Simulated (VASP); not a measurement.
# TiB (R3m) in VASP: a series of runs

The runs below take TiB through single point, with r2SCAN.

Program: VASP 6.6.1. These are calculated values, not measurements. Logs are shortened: lines on timing, memory, paths and dates and some standing lists are left out, and cuts for length are marked.

**1. The cell of the first run**

The structure is trigonal, space group R3m (No. 160). The conventional cell has a = 3.744 Å, b = 3.744 Å, c = 4.585 Å, α = 90.00°, β = 90.00°, γ = 120.00°. Within 1.5 Å of Ti (site symmetry 3m) lie 1 B at 1.15 Å. Within 1.5 Å of B (site symmetry 3m) lie 1 Ti at 1.15 Å.

**2. Single point, r2SCAN**

Contents of POSCAR:

```
TiB
1.0
   -0.8823647086      1.7647294172      1.7647294172
    1.7647294172     -0.8823647086      1.7647294172
    1.7647294172      1.7647294172     -0.8823647086
Ti B
1 1
Direct
    0.7500000000      0.7500000000      0.7500000000
    0.0000000000      0.0000000000      0.0000000000
```

Contents of INCAR.step1:

```
SYSTEM = TiB
PREC     = Accurate       ! precision mode
ENCUT    = 550            ! plane-wave cutoff, eV
ISMEAR   = 0              ! smearing method
SIGMA    = 0.15           ! smearing width, eV
LREAL    = .FALSE.        ! projectors in reciprocal space
LASPH    = .TRUE.         ! aspherical terms in the spheres
NELM     = 120            ! most SCF steps
NBANDS   = 14             ! bands
GGA      = PE             ! functional
ALGO     = Normal         ! electronic algorithm
EDIFF    = 1E-5           ! SCF threshold, eV
LWAVE    = .TRUE.         ! write WAVECAR
LCHARG   = .FALSE.        ! write CHGCAR
GGA_COMPAT= .FALSE.
```

Contents of INCAR.step2:

```
SYSTEM = TiB
PREC     = Accurate       ! precision mode
ENCUT    = 550            ! plane-wave cutoff, eV
EDIFF    = 1E-6           ! SCF threshold, eV
ISMEAR   = 0              ! smearing method
SIGMA    = 0.15           ! smearing width, eV
LREAL    = .FALSE.        ! projectors in reciprocal space
LASPH    = .TRUE.         ! aspherical terms in the spheres
NELM     = 120            ! most SCF steps
ALGO     = Normal         ! electronic algorithm
ISIF     = 2              ! what is computed and relaxed
LWAVE    = .FALSE.        ! write WAVECAR
LCHARG   = .FALSE.        ! write CHGCAR
METAGGA  = R2SCAN         ! meta-GGA
LMIXTAU  = .TRUE.       
NBANDS   = 14             ! bands
ISTART   = 1            
GGA_COMPAT= .FALSE.
```

Contents of KPOINTS:

```
Automatic mesh
0
G
  22 22 22
  0 0 0
```

Potentials or basis: VASP PAW PBE potentials, release 64 (Ti_sv, B).

The run is started by

```
> cat potpaw_PBE.64/Ti_sv/POTCAR potpaw_PBE.64/B/POTCAR > POTCAR
> cp INCAR.step1 INCAR
> mpirun -np 1 vasp_std > vasp.out
> cp INCAR.step2 INCAR
> mpirun -np 1 vasp_std > vasp.out
```

OUTCAR:

```text
SYSTEM = TiB
   PREC = Accurate
   ENCUT = 550
   EDIFF = 1E-6
   ISMEAR = 0
   LREAL = .FALSE.
   LASPH = .TRUE.
   NELM = 120
   ISIF = 2
   METAGGA = R2SCAN
   ISTART = 1

 ion  position               nearest neighbor table
   1  0.750  0.750  0.750-   2 1.15   2 2.19   2 2.19   2 2.19
   2  0.000  0.000  0.000-   1 1.15   1 2.19   1 2.19   1 2.19

 -----------------------------------------------------------------------------
|                                                                             |
|           W    W    AA    RRRRR   N    N  II  N    N   GGGG   !!!           |
|           W    W   A  A   R    R  NN   N  II  NN   N  G    G  !!!           |
|           W    W  A    A  R    R  N N  N  II  N N  N  G       !!!           |
|           W WW W  AAAAAA  RRRRR   N  N N  II  N  N N  G  GGG   !            |
|           WW  WW  A    A  R   R   N   NN  II  N   NN  G    G                |
|           W    W  A    A  R    R  N    N  II  N    N   GGGG   !!!           |
|                                                                             |
|     The distance between some ions is very small. Please check the          |
|     nearest-neighbor list in the OUTCAR file.                               |
|     I HOPE YOU KNOW WHAT YOU ARE DOING!                                     |
|                                                                             |
 -----------------------------------------------------------------------------

  LATTYP: Found a simple cubic cell.
 ALAT       =     2.6470941258

  Lattice vectors:

 A1 = (  -0.8823647086,   1.7647294172,   1.7647294172)
 A2 = (   1.7647294172,  -0.8823647086,   1.7647294172)
 A3 = (   1.7647294172,   1.7647294172,  -0.8823647086)

Analysis of symmetry for initial positions (statically):
=====================================================================
 Subroutine PRICEL returns:
 Original cell was already a primitive cell.

 Routine SETGRP: Setting up the symmetry group for a
 simple cubic supercell.

 Subroutine GETGRP returns: Found  6 space group operations
 (whereof  6 operations were pure point group operations)
 out of a pool of 48 trial point group operations.

The static configuration has the point symmetry C_3v.

Analysis of symmetry for dynamics (positions and initial velocities):
=====================================================================
 Subroutine PRICEL returns:
 Original cell was already a primitive cell.

 Routine SETGRP: Setting up the symmetry group for a
 simple cubic supercell.

 Subroutine GETGRP returns: Found  6 space group operations
 (whereof  6 operations were pure point group operations)
 out of a pool of 48 trial point group operations.

The dynamic configuration has the point symmetry C_3v.

 Subroutine INISYM returns: Found  6 space group operations
 (whereof  6 operations are pure point group operations),
 and found     1 'primitive' translations

[... 115 lines left out ...]
  volume/ion in A,a.u.               =       9.27        62.59
  Fermi-wavevector in a.u.,A,eV,Ry     =   1.525232  2.882270 31.651671  2.326332
  Thomas-Fermi vector in A             =   2.633430
   LORBIT       =      0    0 simple, 1 ext, 2 COOP (PROOUT), +10 PAW based schemes
   METAGGA = R2SCAN    functional components
   LHFCALC =     F    Hartree Fock is set to
   AEXX    =    0.0000 exact exchange contribution
   IVDW    =     0    specifies the selected vdW correction
   LEPSILON=     F    determine dielectric tensor
   LRPA    =     F    only Hartree local field effects (RPA)
 non-spin polarized calculation
 Gauss-broadening in eV      SIGMA  =   0.15
  energy-cutoff  :      550.00
  volume of cell :       18.55
 maximum number of plane-waves:       555
   NGX = 11   NGY = 11   NGZ = 11

 number of electron      14.9999993 magnetization

 Free energy of the ion-electron system (eV)
  ---------------------------------------------------
  ext. energy  EPLUGINS =         0.00000000
  ---------------------------------------------------
  free energy    TOTEN  =        -4.91272187 eV

  energy without entropy =       -4.89312862  energy(sigma->0) =       -4.90292524

 E-fermi :  10.2662     XC(G=0): -13.3339

 val. band max:       10.2654421741   @ k =  -0.1364   0.3182   0.1364
 cond. band min:      10.2662657448   @ k =   0.4545   0.3636   0.0455
 fundamental gap:      0.0008235707
 Fermi energy:        10.2661986533

 k-point     1 :       0.0000    0.0000    0.0000
  band No.  band energies     occupation
      1     -49.5586      2.00000
      2     -25.7436      2.00000
      3     -23.3152      2.00000
      4     -23.3152      2.00000
      5      -0.3973      2.00000
      6       4.3247      2.00000
      7       4.3247      2.00000
      8      11.9356      0.00000
      9      13.9341      0.00000
     10      13.9341      0.00000
     11      22.4973      0.00000
     12      22.4973      0.00000
     13      23.0838      0.00000
     14      24.7817      0.00000
[... 377 lines left out ...]
      1     -49.4828      2.00000
      2     -25.9275      2.00000
      3     -23.7206      2.00000
      4     -23.2716      2.00000
      5       1.3045      2.00000
      6       4.8303      2.00000
      7       5.2999      2.00000
      8      11.1098      0.00000
      9      12.5197      0.00000
     10      13.5982      0.00000
     11      17.3899      0.00000
     12      20.5759      0.00000
     13      23.9250      0.00000
     14      25.4296      0.00000

 [... further k-points ...]

------------------------ aborting loop because EDIFF is reached ----------------------------------------

  FORCE on cell =-STRESS in cart. coord.  units (eV):
  Direction    XX          YY          ZZ          XY          YZ          ZX
  --------------------------------------------------------------------------------------
  -------------------------------------------------------------------------------------
  Total       23.5800757     23.5800757     23.5800757     19.9324372     19.9324372     19.9324372
  in kB     2036.7964282   2036.7964282   2036.7964282   1721.7212262   1721.7212262   1721.7212262
  external PRESSURE =    2036.7964282 kB  Pullay stress =       0.0000000 kB

 VOLUME and BASIS-vectors are now :
 -----------------------------------------------------------------------------
  energy-cutoff  :      550.00
  volume of cell :       18.55
      direct lattice vectors                 reciprocal lattice vectors
    -0.882364709  1.764729417  1.764729417    -0.125924247  0.251848493  0.251848493
     1.764729417 -0.882364709  1.764729417     0.251848493 -0.125924247  0.251848493
     1.764729417  1.764729417 -0.882364709     0.251848493  0.251848493 -0.125924247

 POSITION                                       TOTAL-FORCE (eV/Angst)
 -----------------------------------------------------------------------------------
      1.98532      1.98532      1.98532       -30.315918    -30.315918    -30.315918
      0.00000      0.00000      0.00000        30.315918     30.315918     30.315918
 -----------------------------------------------------------------------------------
    total drift:                                0.000354      0.000354      0.000354

  FREE ENERGIE OF THE ION-ELECTRON SYSTEM (eV)
  ---------------------------------------------------
  free  energy   TOTEN  =        -4.9127218701 eV

  energy  without entropy=       -4.8931286194  energy(sigma->0) =       -4.90292524
```

OUTCAR.step1:

```text
SYSTEM = TiB
   PREC = Accurate
   ENCUT = 550
   ISMEAR = 0
   LREAL = .FALSE.
   LASPH = .TRUE.
[... 644 lines left out ...]
      1.98532      1.98532      1.98532       -30.140255    -30.140255    -30.140255
      0.00000      0.00000      0.00000        30.140255     30.140255     30.140255
 -----------------------------------------------------------------------------------
    total drift:                               -0.000881     -0.000881     -0.000881

  FREE ENERGIE OF THE ION-ELECTRON SYSTEM (eV)
  ---------------------------------------------------
  free  energy   TOTEN  =         0.8063724815 eV

  energy  without entropy=        0.8268394960  energy(sigma->0) =        0.81660599
```

Wall time 13 min (1 thread of Oxide Virtual Turin-like, shared host); peak memory 0.35 GiB.

What came out:

| Property | Result |
| --- | --- |
| Free energy | -4.9127 eV |
| Pressure | 203.7 GPa |
| Largest force | 52.509 eV/Å |
| Band gap on the k mesh | zero (an odd number of electrons rules out a gap without spin polarisation) |

Forces on the atoms (eV/Å):
```
Ti  -30.316 -30.316 -30.316
B    30.316  30.316  30.316
```

Caveat: atoms lie so close that the PAW spheres overlap strongly, which falsifies energies and pressures; the cell stands under pressure; the PAW data sets were made with another functional, which shifts forces and pressure a little; an odd number of electrons without spin polarisation forces a metal; a magnetic or distorted state may lie lower.

**3. Single point, r2SCAN**

Contents of POSCAR:

```
TiB
1.0
    1.1117098701      2.7792746752      2.7792746752
    2.7792746752      1.1117098701      2.7792746752
    2.7792746752      2.7792746752      1.1117098701
Ti B
1 1
Direct
    0.7500000000      0.7500000000      0.7500000000
    0.0000000000      0.0000000000      0.0000000000
```

Contents of INCAR.step1:

```
SYSTEM = TiB
PREC = Accurate
ENCUT = 550
ISMEAR = 0
SIGMA = 0.15
LREAL = .FALSE.
LASPH = .TRUE.
NELM = 120
NBANDS = 14
GGA = PE
ALGO = Normal
EDIFF = 1E-5
LWAVE = .TRUE.
LCHARG = .FALSE.
GGA_COMPAT = .FALSE.
```

Contents of INCAR.step2:

```
SYSTEM = TiB
PREC = Accurate
ENCUT = 550
EDIFF = 1E-6
ISMEAR = 0
SIGMA = 0.15
LREAL = .FALSE.
LASPH = .TRUE.
NELM = 120
ALGO = Normal
ISIF = 2
LWAVE = .FALSE.
LCHARG = .TRUE.
METAGGA = R2SCAN
LMIXTAU = .TRUE.
LELF = .TRUE.
LVHAR = .TRUE.
NBANDS = 14
ISTART = 1
GGA_COMPAT = .FALSE.
```

Contents of KPOINTS:

```
regular mesh
0
G
  22 22 22
  0 0 0
```

Potentials or basis: VASP PAW PBE potentials, release 64 (Ti_sv, B).

The run is started by

```
> cat potpaw_PBE.64/Ti_sv/POTCAR potpaw_PBE.64/B/POTCAR > POTCAR
> cp INCAR.step1 INCAR
> mpirun -np 1 vasp_std > vasp.out
> cp INCAR.step2 INCAR
> mpirun -np 1 vasp_std > vasp.out
```

Run time: 45 min. Hardware: 1 thread of Oxide Virtual Turin-like, shared host; peak memory 0.41 GiB.

It converged, with:

```yaml
Free_energy: -9.9265 eV
Pressure: 185.3 GPa
Largest_force: 17.587 eV/Å
Band_gap_on_the_k_mesh: zero (an odd number of electrons rules out a gap without spin polarisation)
```

Forces in eV/Å, atoms in the order of the input:
```
Ti   10.154  10.154  10.154
B   -10.154 -10.154 -10.154
```

Stress tensor (GPa, compression positive):
```
185.32 -28.74 -28.74
-28.74 185.32 -28.74
-28.74 -28.74 185.32
```

Levels at points of the mesh, in eV from the Fermi level:
| k point | band 5 | band 6 | band 7 | band 8 | band 9 | band 10 |
| --- | --- | --- | --- | --- | --- | --- |
| (0.00, 0.00, 0.00) | -10.12 | -5.31 | -0.64 | -0.64 | 2.74 | 4.43 |
| (0.50, 0.00, 0.00) | -6.23 | -5.47 | -1.96 | 0.48 | 1.48 | 6.49 |
| (0.50, 0.50, 0.00) | -6.22 | -6.02 | -0.83 | 0.70 | 2.28 | 4.91 |
| (0.50, 0.50, 0.50) | -8.76 | -6.00 | -0.62 | -0.62 | 0.22 | 4.48 |

Caveat: the cell stands under pressure; the PAW data sets were made with another functional, which shifts forces and pressure a little; an odd number of electrons without spin polarisation forces a metal; a magnetic or distorted state may lie lower.

**4. Single point, r2SCAN**

Contents of POSCAR:

```
TiB
1.0
   -0.4553164506      1.8997686387      1.8997686387
    1.8997686387     -0.4553164506      1.8997686387
    1.8997686387      1.8997686387     -0.4553164506
Ti B
1 1
Direct
    0.7500000000      0.7500000000      0.7500000000
    0.0000000000      0.0000000000      0.0000000000
```

Contents of INCAR.step1:

```
PREC = Accurate
ENCUT = 550
ISMEAR = 0
SIGMA = 0.15
LREAL = F
LASPH = T
NELM = 120
NBANDS = 14
GGA = PE
ALGO = Normal
EDIFF = 1E-5
LWAVE = T
LCHARG = F
GGA_COMPAT = F
```

Contents of INCAR.step2:

```
PREC = Accurate
ENCUT = 550
EDIFF = 1E-6
ISMEAR = 0
SIGMA = 0.15
LREAL = F
LASPH = T
NELM = 120
ALGO = Normal
ISIF = 2
LWAVE = F
LCHARG = T
METAGGA = R2SCAN
LMIXTAU = T
LELF = T
LVHAR = T
NBANDS = 14
ISTART = 1
GGA_COMPAT = F
```

Contents of KPOINTS:

```
Automatic mesh
0
Gamma
  22 22 22
```

The run is started by

```
> cat potpaw_PBE.64/Ti_sv/POTCAR potpaw_PBE.64/B/POTCAR > POTCAR
> cp INCAR.step1 INCAR
> mpirun -np 1 vasp_std > vasp.out
> cp INCAR.step2 INCAR
> mpirun -np 1 vasp_std > vasp.out
```

Run time: 17 min. Hardware: 1 thread of Oxide Virtual Turin-like, shared host; peak memory 0.37 GiB.

Results (log left out):

| Property | Result |
| --- | --- |
| Free energy | -13.2912 eV |
| Pressure | 145.9 GPa |
| Largest force | 17.086 eV/Å |
| Band gap on the k mesh | zero (an odd number of electrons rules out a gap without spin polarisation) |

Forces in eV/Å, atoms in the order of the input:
```
Ti  -9.865 -9.865 -9.865
B    9.865  9.865  9.865
```

Stress tensor (GPa, compression positive):
```
145.94  59.19  59.19
 59.19 145.94  59.19
 59.19  59.19 145.94
```

Levels at points of the mesh, in eV from the Fermi level:
```csv
k point,band 6,band 7,band 8,band 9,band 10,band 11
"(0.00, 0.00, 0.00)",-3.89,-3.89,-0.02,3.92,3.92,12.26
"(0.50, 0.00, 0.00)",-3.98,-3.22,0.23,3.08,3.55,7.14
"(0.50, 0.50, 0.00)",-4.20,0.17,0.31,1.98,4.77,5.41
"(0.50, 0.50, 0.50)",-2.71,-2.71,1.12,5.24,5.24,5.54
```

Caveat: atoms lie so close that the PAW spheres overlap strongly, which falsifies energies and pressures; the cell stands under pressure; the PAW data sets were made with another functional, which shifts forces and pressure a little; an odd number of electrons without spin polarisation forces a metal; a magnetic or distorted state may lie lower.

**5. Summary**

```tsv
cell	gap on the mesh (eV)	pressure (GPa)	largest force (eV/Å)
a = 2.647 Å, 2 atoms	none	203.7	52.51
a = 4.085 Å, angles 33.6°, 2 atoms	none	185.3	17.59
a = 2.725 Å, angles 75.3°, 2 atoms	none	145.9	17.09
```

Alike in all rows: task single point; level r2SCAN; potentials or basis VASP PAW PBE potentials, release 64 (Ti_sv, B); no spin polarisation; k mesh 22 × 22 × 22; cutoff (eV) 550; smearing gaussian 0.15 eV.

Caveats: the cell stands under pressure; the PAW data sets were made with another functional, which shifts forces and pressure a little; an odd number of electrons without spin polarisation forces a metal; a magnetic or distorted state may lie lower; atoms lie so close that the PAW spheres overlap strongly, which falsifies energies and pressures (at least some runs).

Absolute energies hang on the potentials; compare differences alone.
